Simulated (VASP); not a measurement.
# TePt (P6_3/mmc) in VASP: a series of runs

Runs on TePt. Level: PBEsol. Tasks: single point, relaxation of cell and atoms.

Everything below comes from runs of VASP 6.6.1. Logs are shortened: lines on timing, memory, paths and dates and some standing lists are left out, and cuts for length are marked.

## Step 1: The cell of the first run

Symmetry: P6_3/mmc, No. 194, hexagonal system. The conventional cell has a = 4.228 Å, b = 4.228 Å, c = 5.528 Å, α = 90.00°, β = 90.00°, γ = 120.00°. Within 3.7 Å of Te (site symmetry -6m2) lie 6 Pt at 2.81 Å and 6 Te at 3.69 Å. Pt (site symmetry -3m) has 2 Pt at 2.76 Å and 6 Te at 2.81 Å within 3.6 Å.

## Step 2: Single point, PBEsol

The input, INCAR:

```
SYSTEM = TePt
ALGO = Normal ; EDIFF = 1E-6
ENCUT = 500 ; GGA = PS
GGA_COMPAT = .FALSE. ; ISIF = 2
ISMEAR = -1 ; LASPH = .TRUE.
LCHARG = .FALSE. ; LREAL = .FALSE.
LWAVE = .FALSE. ; NBANDS = 24
NELM = 120 ; PREC = Accurate
SIGMA = 0.05
```

The input, KPOINTS:

```
k-points
0
G
  6 6 4
  0 0 0
```

The input, POSCAR:

```
TePt
1.0
    4.2277775114      0.0000000000      0.0000000000
   -2.1138887557      3.6613627264      0.0000000000
    0.0000000000      0.0000000000      5.5281330565
Te Pt
2 2
Direct
    0.3333333333      0.6666666667      0.2500000000
    0.6666666667      0.3333333333      0.7500000000
    0.0000000000      0.0000000000      0.0000000000
    0.0000000000      0.0000000000      0.5000000000
```

Potentials or basis: VASP PAW PBE potentials, release 64 (Te, Pt).

Started as:

```
$ cat potpaw_PBE.64/Te/POTCAR potpaw_PBE.64/Pt/POTCAR > POTCAR
$ mpirun -np 1 vasp_std > vasp.out
```

OUTCAR:

```text
SYSTEM = TePt
   EDIFF = 1E-6
   ENCUT = 500
   GGA = PS
   ISIF = 2
   ISMEAR = -1
   LASPH = .TRUE.
   LREAL = .FALSE.
   NELM = 120
   PREC = Accurate

 ion  position               nearest neighbor table
   1  0.333  0.667  0.250-   3 2.81   4 2.81   3 2.81   4 2.81   3 2.81   4 2.81
   2  0.667  0.333  0.750-   3 2.81   4 2.81   3 2.81   4 2.81   3 2.81   4 2.81
   3  0.000  0.000  0.000-   4 2.76   4 2.76   1 2.81   2 2.81   1 2.81   2 2.81   2 2.81   1 2.81

   4  0.000  0.000  0.500-   3 2.76   3 2.76   1 2.81   2 2.81   1 2.81   2 2.81   2 2.81   1 2.81

  LATTYP: Found a hexagonal cell.
 ALAT       =     4.2277775114
 C/A-ratio  =     1.3075742613

  Lattice vectors:

 A1 = (   4.2277775114,   0.0000000000,   0.0000000000)
 A2 = (  -2.1138887557,   3.6613627264,   0.0000000000)
 A3 = (   0.0000000000,   0.0000000000,   5.5281330565)

Analysis of symmetry for initial positions (statically):
=====================================================================
 Subroutine PRICEL returns:
 Original cell was already a primitive cell.

 Routine SETGRP: Setting up the symmetry group for a
 hexagonal supercell.

 Subroutine GETGRP returns: Found 24 space group operations
 (whereof 12 operations were pure point group operations)
 out of a pool of 24 trial point group operations.

The static configuration has the point symmetry D_3d.
 The point group associated with its full space group is D_6h.

Analysis of symmetry for dynamics (positions and initial velocities):
=====================================================================
 Subroutine PRICEL returns:
 Original cell was already a primitive cell.

 Routine SETGRP: Setting up the symmetry group for a
 hexagonal supercell.

 Subroutine GETGRP returns: Found 24 space group operations
 (whereof 12 operations were pure point group operations)
 out of a pool of 24 trial point group operations.

The dynamic configuration has the point symmetry D_3d.
 The point group associated with its full space group is D_6h.

 Subroutine INISYM returns: Found 24 space group operations
 (whereof 12 operations are pure point group operations),
 and found     1 'primitive' translations

----------------------------------------------------------------------------------------

                                     Primitive cell

  volume of cell :      85.5723

[... 86 lines left out ...]
   ENCUT  =  500.0 eV  36.75 Ry    6.06 a.u.   7.71  7.71 10.08*2*pi/ulx,y,z
   NELM   =    120;   NELMIN=  2; NELMDL= -5     # of ELM steps
   EDIFF  = 0.1E-05   stopping-criterion for ELM
   LREAL  =      F    real-space projection
   EDIFFG = 0.1E-04   stopping-criterion for IOM
   NSW    =      0    number of steps for IOM
   IBRION =     -1    ionic relax: 0-MD 1-quasi-New 2-CG
   NFREE  =      0    steps in history (QN), initial steepest desc. (CG)
   ISIF   =      2    stress and relaxation
   ISYM   =      2    0-nonsym 1-usesym 2-fastsym
   POTIM  = 0.5000    time-step for ionic-motion
   TEBEG  =    0.0;   TEEND  =   0.0 temperature during run
   PSTRESS=    0.0 pullay stress
   NELECT =      32.0000    total number of electrons
   NUPDOWN=      -1.0000    fix difference up-down
   EMIN   =  10.00;   EMAX   =-10.00  energy-range for DOS
   EFERMI =   0.00;   METHOD = LEGACY
   ISMEAR =    -1;   SIGMA  =   0.05  broadening in eV -4-tet -1-fermi 0-gaus
   EFERMI_NEDOS =   21; number of points for ismear=-14 and -15
   IALGO  =     38    algorithm
   IMIX   =      4    mixing-type and parameters
     AMIX     =   0.40;   BMIX     =  1.00
     AMIX_MAG =   1.60;   BMIX_MAG =  1.00
  volume/ion in A,a.u.               =      21.39       144.37
  Fermi-wavevector in a.u.,A,eV,Ry     =   1.179452  2.228842 18.927168  1.391108
  Thomas-Fermi vector in A             =   2.315763
   LORBIT       =      0    0 simple, 1 ext, 2 COOP (PROOUT), +10 PAW based schemes
   GGA     = PS    functional components
   LHFCALC =     F    Hartree Fock is set to
   AEXX    =    0.0000 exact exchange contribution
   IVDW    =     0    specifies the selected vdW correction
   LEPSILON=     F    determine dielectric tensor
   LRPA    =     F    only Hartree local field effects (RPA)
 non-spin polarized calculation
  energy-cutoff  :      500.00
  volume of cell :       85.57
 maximum number of plane-waves:      2199
 NGX is ok and might be reduce to    32

 number of electron      32.0000002 magnetization

 Free energy of the ion-electron system (eV)
  ---------------------------------------------------
  ext. energy  EPLUGINS =         0.00000000
  ---------------------------------------------------
  free energy    TOTEN  =       -21.87058234 eV

  energy without entropy =      -21.85028061  energy(sigma->0) =      -21.86043148

 E-fermi :   9.3944     XC(G=0): -11.3744

 val. band max:        9.3018001455   @ k =   0.1667   0.0000   0.5000
 cond. band min:       9.4163217025   @ k =   0.3333   0.0000   0.5000
 fundamental gap:      0.1145215570
 Fermi energy:         9.3943741226

 k-point     1 :       0.0000    0.0000    0.0000
  band No.  band energies     occupation
      1      -4.5790      2.00000
      2      -1.8014      2.00000
      3       2.2660      2.00000
      4       3.3285      2.00000
      5       3.3285      2.00000
      6       3.8868      2.00000
[... 556 lines left out ...]
     23      17.4163      0.00000
     24      17.4163      0.00000

------------------------ aborting loop because EDIFF is reached ----------------------------------------

  FORCE on cell =-STRESS in cart. coord.  units (eV):
  Direction    XX          YY          ZZ          XY          YZ          ZX
  --------------------------------------------------------------------------------------
  -------------------------------------------------------------------------------------
  Total       -0.0866808     -0.0866808     -0.0838608     -0.0000000      0.0000000      0.0000000
  in kB       -1.6229318     -1.6229318     -1.5701325     -0.0000000      0.0000000      0.0000000
  external PRESSURE =      -1.6053320 kB  Pullay stress =       0.0000000 kB

 VOLUME and BASIS-vectors are now :
 -----------------------------------------------------------------------------
  energy-cutoff  :      500.00
  volume of cell :       85.57
      direct lattice vectors                 reciprocal lattice vectors
     4.227777511  0.000000000  0.000000000     0.236530895  0.136561176  0.000000000
    -2.113888756  3.661362726  0.000000000     0.000000000  0.273122352  0.000000000
     0.000000000  0.000000000  5.528133056     0.000000000  0.000000000  0.180892896

 POSITION                                       TOTAL-FORCE (eV/Angst)
 -----------------------------------------------------------------------------------
     -0.00000      2.44091      1.38203         0.000000      0.000000      0.000000
      2.11389      1.22045      4.14610        -0.000000     -0.000000      0.000000
      0.00000      0.00000      0.00000         0.000000      0.000000      0.000000
      0.00000      0.00000      2.76407         0.000000      0.000000      0.000000
 -----------------------------------------------------------------------------------
    total drift:                               -0.000000      0.000000      0.000000

  FREE ENERGIE OF THE ION-ELECTRON SYSTEM (eV)
  ---------------------------------------------------
  free  energy   TOTEN  =       -21.8705823403 eV

  energy  without entropy=      -21.8502806139  energy(sigma->0) =      -21.86043148
```

Wall time 46 s (1 thread of Intel Xeon 8481C, shared host); peak memory 0.21 GiB.

What came out:

```
Free energy            : -21.8706 eV
Pressure               : -0.2 GPa
Band gap on the k mesh : zero (bands 16 and 17 overlap by 1.42 eV)
```

Caveat: the PAW data sets were made with another functional, which shifts forces and pressure a little; spin-orbit coupling is left out, which moves the levels of the heavy elements.

## Step 3: Single point, PBEsol

The input, INCAR:

```
  PREC = Accurate
  ENCUT = 500
  EDIFF = 1E-6
  ISMEAR = -1
  SIGMA = 0.05
  LREAL = F
  LASPH = T
  NELM = 120
  ALGO = Normal
  ISIF = 2
  LWAVE = F
  LCHARG = F
  GGA = PS
  NBANDS = 24
  GGA_COMPAT = F
```

The input, KPOINTS:

```
regular mesh
0
Gamma
  6 6 4
```

POSCAR is that of step 2.

Potentials or basis: VASP PAW PBE potentials, release 64 (Te, Pt).

Started as:

```
$ cat potpaw_PBE.64/Te/POTCAR potpaw_PBE.64/Pt/POTCAR > POTCAR
$ mpirun -np 1 vasp_std > vasp.out
```

Run time: 25 s. Hardware: 1 thread of Intel Xeon 8481C, shared host; peak memory 0.21 GiB.

The run converged. Its results:

```
Free energy            : -21.8706 eV
Pressure               : -0.2 GPa
Band gap on the k mesh : zero (bands 16 and 17 overlap by 1.42 eV)
```

Levels at points of the mesh, in eV from the Fermi level:
| k point | band 13 | band 14 | band 15 | band 16 | band 17 | band 18 | band 19 | band 20 |
| --- | --- | --- | --- | --- | --- | --- | --- | --- |
| (0.00, 0.00, 0.00) | -1.55 | -1.55 | 0.36 | 0.74 | 1.68 | 1.73 | 2.29 | 2.29 |
| (0.50, 0.00, 0.00) | -2.48 | -1.96 | -1.78 | -1.52 | 1.50 | 2.64 | 3.54 | 3.70 |
| (0.00, 0.00, 0.50) | -2.49 | -2.49 | 1.09 | 1.09 | 1.09 | 1.09 | 4.07 | 4.07 |
| (0.50, 0.00, 0.50) | -2.86 | -2.86 | -0.35 | -0.35 | 0.52 | 0.52 | 2.71 | 2.71 |

Caveat: the PAW data sets were made with another functional, which shifts forces and pressure a little; spin-orbit coupling is left out, which moves the levels of the heavy elements.

## Step 4: Relaxation of cell and atoms, PBEsol

This run uses another cell than the first one, of 19.93 Å³/atom.

The input, INCAR:

```
SYSTEM = TePt
PREC = Accurate
ENCUT = 500
EDIFF = 1E-7
ISMEAR = -1
SIGMA = 0.05
LREAL = .FALSE.
LASPH = .TRUE.
NELM = 120
ALGO = Normal
ISIF = 3
LWAVE = .FALSE.
LCHARG = .FALSE.
GGA = PS
IBRION = 2
NSW = 50
EDIFFG = -0.03
GGA_COMPAT = .FALSE.
NELMIN = 4
```

The input, KPOINTS:

```
regular mesh
0
G
  6 6 4
  0 0 0
```

The input, POSCAR:

```
TePt
1.0
    4.1110000000      0.0000000000      0.0000000000
   -2.0555000000      3.5602300000      0.0000000000
    0.0000000000      0.0000000000      5.4460000000
Te Pt
2 2
Direct
    0.3333333333      0.6666666667      0.2500000000
    0.6666666667      0.3333333333      0.7500000000
    0.0000000000      0.0000000000      0.0000000000
    0.0000000000      0.0000000000      0.5000000000
```

Started as:

```
$ cat potpaw_PBE.64/Te/POTCAR potpaw_PBE.64/Pt/POTCAR > POTCAR
$ mpirun -np 1 vasp_std > vasp.out
```

It took 3.2 min on 1 thread of Intel Xeon 8481C, shared host; peak memory 0.21 GiB.

It converged, with:

```yaml
Free_energy: -21.8690 eV
Relaxed_volume: 21.35 Å³/atom
Relaxed_cell: a = 4.224 Å, b = 4.224 Å, c = 5.525 Å, α = 90.00°, β = 90.00°, γ = 120.00°
Space_group_after_relaxing_to_0.1_Å: P6_3/mmc (No. 194)
Energy_gained_by_relaxing: 48.4 meV/atom
Ionic_steps: 7
Pressure_after_relaxing: 0.2 GPa
Band_gap_on_the_k_mesh: zero (bands 16 and 17 overlap by 1.42 eV)
```

The path:
| step | energy change (eV) | largest force (eV/Å) | pressure (GPa) | volume (Å³) |
| --- | --- | --- | --- | --- |
| 1 | 0.0000 | 0.0000 | 11.38 | 79.71 |
| 2 | 0.3388 | 0.0000 | -12.76 | 97.18 |
| 3 | -0.1910 | 0.0000 | -0.41 | 85.71 |
| 4 | -0.1912 | 0.0000 | -0.08 | 85.50 |
| 5 | -0.1912 | 0.0000 | 0.11 | 85.38 |
| 6 | -0.1935 | 0.0000 | 0.14 | 85.39 |
| 7 | -0.1937 | 0.0000 | 0.16 | 85.39 |

Final structure:
```
Te Pt
1.0
     4.22445    0.00000    0.00000
    -2.11222    3.65848    0.00000
     0.00000    0.00000    5.52482
Te Pt
2 2
Direct
  0.33333 0.66667 0.25000
  0.66667 0.33333 0.75000
  0.00000 0.00000 0.00000
  0.00000 0.00000 0.50000
```

Levels at points of the mesh, in eV from the Fermi level:
```
           k point  band 13  band 14  band 15  band 16  band 17  band 18  band 19  band 20
(0.00, 0.00, 0.00)    -1.55    -1.55     0.36     0.74     1.69     1.72     2.30     2.30
(0.50, 0.00, 0.00)    -2.49    -1.97    -1.79    -1.52     1.50     2.65     3.54     3.70
(0.00, 0.00, 0.50)    -2.49    -2.49     1.09     1.09     1.09     1.09     4.08     4.08
(0.50, 0.00, 0.50)    -2.87    -2.87    -0.35    -0.35     0.52     0.52     2.71     2.71
```

Caveat: the PAW data sets were made with another functional, which shifts forces and pressure a little; spin-orbit coupling is left out, which moves the levels of the heavy elements. Zero-point motion and thermal expansion aren't in these numbers.

The gap in the log of VASP goes by the Fermi energy; the results here count the filled bands.